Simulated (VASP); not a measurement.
# GaN (GaN (110), 4 layers) in VASP: a series of runs

GaN (GaN (110), 4 layers) is run at these levels: PBE; tasks: single point.

Program: VASP 6.6.1. These are calculated values, not measurements. Logs are shortened: lines on timing, memory, paths and dates and some standing lists are left out, and cuts for length are marked.

## 1. The cell of the first run

The cell holds a slab with vacuum, 8 atoms: a = 3.216 Å, b = 4.548 Å, c = 20.824 Å, α = 90.00°, β = 90.00°, γ = 90.00°.

## 2. Single point, PBE

INCAR reads:

```
ALGO = Normal
EDIFF = 1E-6
ENCUT = 520
GGA = PE
ISIF = 2
ISMEAR = -1
LASPH = T
LCHARG = F
LREAL = F
LWAVE = F
NBANDS = 46
NELM = 80
PREC = Accurate
SIGMA = 0.02
```

KPOINTS reads:

```
k-points
0
Gamma
  8 6 1
```

POSCAR reads:

```
GaN
1.0
    3.2162655405      0.0000000000      0.0000000000
    0.0000000000      4.5484863476      0.0000000000
    0.0000000000      0.0000000000     20.8244000000
Ga N
4 4
Direct
    0.0000000000      0.8388526372      0.3947853182
    0.5000000000      0.3829061757      0.4578318904
    0.0000000000      0.8829060040      0.5421681881
    0.5000000000      0.3388527936      0.6052146853
    0.5000000000      0.6389935103      0.3826538084
    0.0000000000      0.1392475005      0.4609881059
    0.5000000000      0.6392475587      0.5390118585
    0.0000000000      0.1389938199      0.6173461441
```

Potentials or basis: VASP PAW PBE potentials, release 64 (Ga_d, N).

Command:

```console
$ cat potpaw_PBE.64/Ga_d/POTCAR potpaw_PBE.64/N/POTCAR > POTCAR
$ mpirun -np 1 vasp_std > vasp.out
```

OUTCAR:

```text
EDIFF = 1E-6
   ENCUT = 520
   GGA = PE
   ISIF = 2
   ISMEAR = -1
   LASPH = T
   LREAL = F
   NELM = 80
   PREC = Accurate

 ion  position               nearest neighbor table
   1  0.000  0.839  0.395-   5 1.86   5 1.86   6 1.94
   2  0.500  0.383  0.458-   5 1.95   6 1.95   6 1.95   7 2.05
   3  0.000  0.883  0.542-   8 1.95   7 1.95   7 1.95   6 2.05
   4  0.500  0.339  0.605-   8 1.86   8 1.86   7 1.94
   5  0.500  0.639  0.383-   1 1.86   1 1.86   2 1.95
   6  0.000  0.139  0.461-   1 1.94   2 1.95   2 1.95   3 2.05
   7  0.500  0.639  0.539-   4 1.94   3 1.95   3 1.95   2 2.05
   8  0.000  0.139  0.617-   4 1.86   4 1.86   3 1.95

  LATTYP: Found a simple orthorhombic cell.
 ALAT       =     3.2162655405
 B/A-ratio  =     1.4142135624
 C/A-ratio  =     6.4747141484

  Lattice vectors:

 A1 = (   3.2162655405,   0.0000000000,   0.0000000000)
 A2 = (   0.0000000000,   4.5484863476,   0.0000000000)
 A3 = (   0.0000000000,   0.0000000000,  20.8244000000)

Analysis of symmetry for initial positions (statically):
=====================================================================
 Subroutine PRICEL returns:
 Original cell was already a primitive cell.

 Routine SETGRP: Setting up the symmetry group for a
 simple orthorhombic supercell.

 Subroutine GETGRP returns: Found  4 space group operations
 (whereof  2 operations were pure point group operations)
 out of a pool of  8 trial point group operations.

The static configuration has the point symmetry C_1h.
 The point group associated with its full space group is C_2v.

Analysis of symmetry for dynamics (positions and initial velocities):
=====================================================================
 Subroutine PRICEL returns:
 Original cell was already a primitive cell.

 Routine SETGRP: Setting up the symmetry group for a
 simple orthorhombic supercell.

 Subroutine GETGRP returns: Found  4 space group operations
 (whereof  2 operations were pure point group operations)
 out of a pool of  8 trial point group operations.

The dynamic configuration has the point symmetry C_1h.
 The point group associated with its full space group is C_2v.

 Subroutine INISYM returns: Found  4 space group operations
 (whereof  2 operations are pure point group operations),
 and found     1 'primitive' translations

----------------------------------------------------------------------------------------

                                     Primitive cell

  volume of cell :     304.6431

  direct lattice vectors                    reciprocal lattice vectors
     3.216265540  0.000000000  0.000000000     0.310919601  0.000000000  0.000000000
     0.000000000  4.548486348  0.000000000     0.000000000  0.219853359  0.000000000
     0.000000000  0.000000000 20.824400000     0.000000000  0.000000000  0.048020591

  length of vectors
     3.216265540  4.548486348 20.824400000     0.310919601  0.219853359  0.048020591

  position of ions in fractional coordinates (direct lattice)
     0.000000000  0.838852637  0.394785318
     0.500000000  0.382906176  0.457831890
     0.000000000  0.882906004  0.542168188
     0.500000000  0.338852794  0.605214685
     0.500000000  0.638993510  0.382653808
     0.000000000  0.139247500  0.460988106
     0.500000000  0.639247559  0.539011858
     0.000000000  0.138993820  0.617346144

  ion indices of the primitive-cell ions
   primitive index   ion index
                 1           1
                 2           2
                 3           3
                 4           4
                 5           5
                 6           6
                 7           7
                 8           8

----------------------------------------------------------------------------------------

 KPOINTS: k-points

Automatic generation of k-mesh.
 Grid dimensions read from file:
 generate k-points for:    8    6    1

 Generating k-lattice:

  Cartesian coordinates                     Fractional coordinates (reciprocal lattice)
     0.038864950  0.000000000  0.000000000     0.125000000  0.000000000  0.000000000
     0.000000000  0.036642226  0.000000000     0.000000000  0.166666667  0.000000000
     0.000000000  0.000000000  0.048020591     0.000000000  0.000000000  1.000000000

  Length of vectors
     0.038864950  0.036642226  0.048020591

  Shift w.r.t. Gamma in fractional coordinates (k-lattice)
     0.000000000  0.000000000  0.000000000

 Subroutine IBZKPT returns following result:
 ===========================================

 Found     20 irreducible k-points:

 Following reciprocal coordinates:
            Coordinates               Weight
  0.000000  0.000000  0.000000      1.000000
  0.125000  0.000000  0.000000      2.000000
  0.250000  0.000000  0.000000      2.000000
  0.375000  0.000000  0.000000      2.000000
  0.500000  0.000000  0.000000      1.000000
  0.000000  0.166667  0.000000      2.000000
[... 12 lines left out ...]
  0.375000  0.500000  0.000000      2.000000
  0.500000  0.500000  0.000000      1.000000
   k-points           NKPTS =     20   k-points in BZ     NKDIM =     20   number of bands    NBANDS=     46
   number of dos      NEDOS =    301   number of ions     NIONS =      8
   total plane-waves  NPLWV = 138240
   dimension x,y,z NGX =    24 NGY =   36 NGZ =  160
   dimension x,y,z NGXF=    48 NGYF=   72 NGZF=  320
   ions per type =               4   4
   NGX,Y,Z   is equivalent  to a cutoff of  12.41, 13.16, 12.77 a.u.
   NGXF,Y,Z  is equivalent  to a cutoff of  24.81, 26.32, 25.55 a.u.
 SYSTEM =  unknown system
   PREC   = accura    normal or accurate (medium, high low for compatibility)
   ISTART =      0    job   : 0-new  1-cont  2-samecut
   ICHARG =      2    charge: 1-file 2-atom 10-const
   ISPIN  =      1    spin polarized calculation?
   LNONCOLLINEAR =      F non collinear calculations
   LSORBIT =      F    spin-orbit coupling
   LASPH  =      T    aspherical Exc in radial PAW
   ENCUT  =  520.0 eV  38.22 Ry    6.18 a.u.   5.98  8.46 38.72*2*pi/ulx,y,z
   NELM   =     80;   NELMIN=  2; NELMDL= -5     # of ELM steps
   EDIFF  = 0.1E-05   stopping-criterion for ELM
   LREAL  =      F    real-space projection
   EDIFFG = 0.1E-04   stopping-criterion for IOM
   NSW    =      0    number of steps for IOM
   IBRION =     -1    ionic relax: 0-MD 1-quasi-New 2-CG
   NFREE  =      0    steps in history (QN), initial steepest desc. (CG)
   ISIF   =      2    stress and relaxation
   ISYM   =      2    0-nonsym 1-usesym 2-fastsym
   POTIM  = 0.5000    time-step for ionic-motion
   TEBEG  =    0.0;   TEEND  =   0.0 temperature during run
   PSTRESS=    0.0 pullay stress
   NELECT =      72.0000    total number of electrons
   NUPDOWN=      -1.0000    fix difference up-down
   EMIN   =  10.00;   EMAX   =-10.00  energy-range for DOS
   EFERMI =   0.00;   METHOD = LEGACY
   ISMEAR =    -1;   SIGMA  =   0.02  broadening in eV -4-tet -1-fermi 0-gaus
   EFERMI_NEDOS =   21; number of points for ismear=-14 and -15
   IALGO  =     38    algorithm
   IMIX   =      4    mixing-type and parameters
     AMIX     =   0.40;   BMIX     =  1.00
     AMIX_MAG =   1.60;   BMIX_MAG =  1.00
  volume/ion in A,a.u.               =      38.08       256.98
  Fermi-wavevector in a.u.,A,eV,Ry     =   1.012174  1.912732 13.939121  1.024496
  Thomas-Fermi vector in A             =   2.145268
   LORBIT       =      0    0 simple, 1 ext, 2 COOP (PROOUT), +10 PAW based schemes
   GGA     = PE    functional components
   LHFCALC =     F    Hartree Fock is set to
   AEXX    =    0.0000 exact exchange contribution
   IVDW    =     0    specifies the selected vdW correction
   LEPSILON=     F    determine dielectric tensor
   LRPA    =     F    only Hartree local field effects (RPA)
 non-spin polarized calculation
  energy-cutoff  :      520.00
  volume of cell :      304.64
 maximum number of plane-waves:      8268
 NGX is ok and might be reduce to    24
   NGX = 11   NGY = 17   NGZ = 77

 number of electron      72.0000014 magnetization

 Free energy of the ion-electron system (eV)
  ---------------------------------------------------
  ext. energy  EPLUGINS =         0.00000000
  ---------------------------------------------------
  free energy    TOTEN  =       -45.54891849 eV

  energy without entropy =      -45.54891849  energy(sigma->0) =      -45.54891849

 E-fermi :  -1.9549     XC(G=0):  -4.2582

 val. band max:       -2.4536238953   @ k =   0.0000   0.3333   0.0000
 cond. band min:      -0.9266414277   @ k =   0.0000   0.0000   0.0000
 fundamental gap:      1.5269824675
 Fermi energy:        -1.9549093777

 k-point     1 :       0.0000    0.0000    0.0000
  band No.  band energies     occupation
      1     -18.0339      2.00000
      2     -17.5904      2.00000
      3     -17.3264      2.00000
      4     -17.3040      2.00000
      5     -16.1233      2.00000
      6     -16.1091      2.00000
[... 38 lines left out ...]
     45       4.2335      0.00000
     46       5.1387      0.00000

 k-point     2 :       0.1250    0.0000    0.0000
  band No.  band energies     occupation
      1     -17.9367      2.00000
      2     -17.5325      2.00000
      3     -17.2959      2.00000
      4     -17.2887      2.00000
      5     -16.1408      2.00000
      6     -16.1350      2.00000
[... 38 lines left out ...]
     45       4.5483      0.00000
     46       5.2300      0.00000

 k-point     3 :       0.2500    0.0000    0.0000
  band No.  band energies     occupation
      1     -17.7088      2.00000
      2     -17.4207      2.00000
      3     -17.2491      2.00000
      4     -17.2329      2.00000
      5     -16.1510      2.00000
      6     -16.1459      2.00000
[... 822 lines left out ...]
     45       6.1769      0.00000
     46       6.1785      0.00000

 k-point    20 :       0.5000    0.5000    0.0000
  band No.  band energies     occupation
      1     -17.3964      2.00000
      2     -17.3964      2.00000
      3     -17.1766      2.00000
      4     -17.1766      2.00000
      5     -16.1280      2.00000
      6     -16.1279      2.00000
[... 38 lines left out ...]
     45       6.5506      0.00000
     46       6.5506      0.00000

------------------------ aborting loop because EDIFF is reached ----------------------------------------

  FORCE on cell =-STRESS in cart. coord.  units (eV):
  Direction    XX          YY          ZZ          XY          YZ          ZX
  --------------------------------------------------------------------------------------
  -------------------------------------------------------------------------------------
  Total        1.3753450      0.7913568      0.0375642      0.0000000      0.0000000      0.0000000
  in kB        7.2332081      4.1618996      0.1975572      0.0000000      0.0000000      0.0000000
  external PRESSURE =       3.8642216 kB  Pullay stress =       0.0000000 kB

 VOLUME and BASIS-vectors are now :
 -----------------------------------------------------------------------------
  energy-cutoff  :      520.00
  volume of cell :      304.64
      direct lattice vectors                 reciprocal lattice vectors
     3.216265540  0.000000000  0.000000000     0.310919601  0.000000000  0.000000000
     0.000000000  4.548486348  0.000000000     0.000000000  0.219853359  0.000000000
     0.000000000  0.000000000 20.824400000     0.000000000  0.000000000  0.048020591

 POSITION                                       TOTAL-FORCE (eV/Angst)
 -----------------------------------------------------------------------------------
      0.00000      3.81551      8.22117         0.000000     -0.022428     -0.011935
      1.60813      1.74164      9.53407         0.000000     -0.003533     -0.006446
      0.00000      4.01589     11.29033         0.000000     -0.003533      0.006446
      1.60813      1.54127     12.60323         0.000000     -0.022428      0.011935
      1.60813      2.90645      7.96854         0.000000      0.020253     -0.002916
      0.00000      0.63337      9.59980         0.000000      0.005708     -0.005734
      1.60813      2.90761     11.22460         0.000000      0.005708      0.005734
      0.00000      0.63221     12.85586         0.000000      0.020253      0.002916
 -----------------------------------------------------------------------------------
    total drift:                                0.000000      0.000430      0.000979

  FREE ENERGIE OF THE ION-ELECTRON SYSTEM (eV)
  ---------------------------------------------------
  free  energy   TOTEN  =       -45.5489184912 eV

  energy  without entropy=      -45.5489184912  energy(sigma->0) =      -45.54891849
```

Run time: 7.9 min. Hardware: 1 thread of AMD EPYC 7R43 (Zen 3), shared host; peak memory 0.43 GiB.

What came out:

| Item | Value |
| --- | --- |
| Free energy | -45.5489 eV |
| Largest force | 0.025 eV/Å |
| Band gap on the k mesh | 1.53 eV, indirect (least direct gap 1.71 eV) |

Forces in eV/Å, atoms in the order of the input:
```
Ga   0.000 -0.022 -0.012
Ga   0.000 -0.004 -0.006
Ga   0.000 -0.004  0.006
Ga   0.000 -0.022  0.012
N    0.000  0.020 -0.003
N    0.000  0.006 -0.006
N    0.000  0.006  0.006
N    0.000  0.020  0.003
```

(Continued in part 2 of 2.)
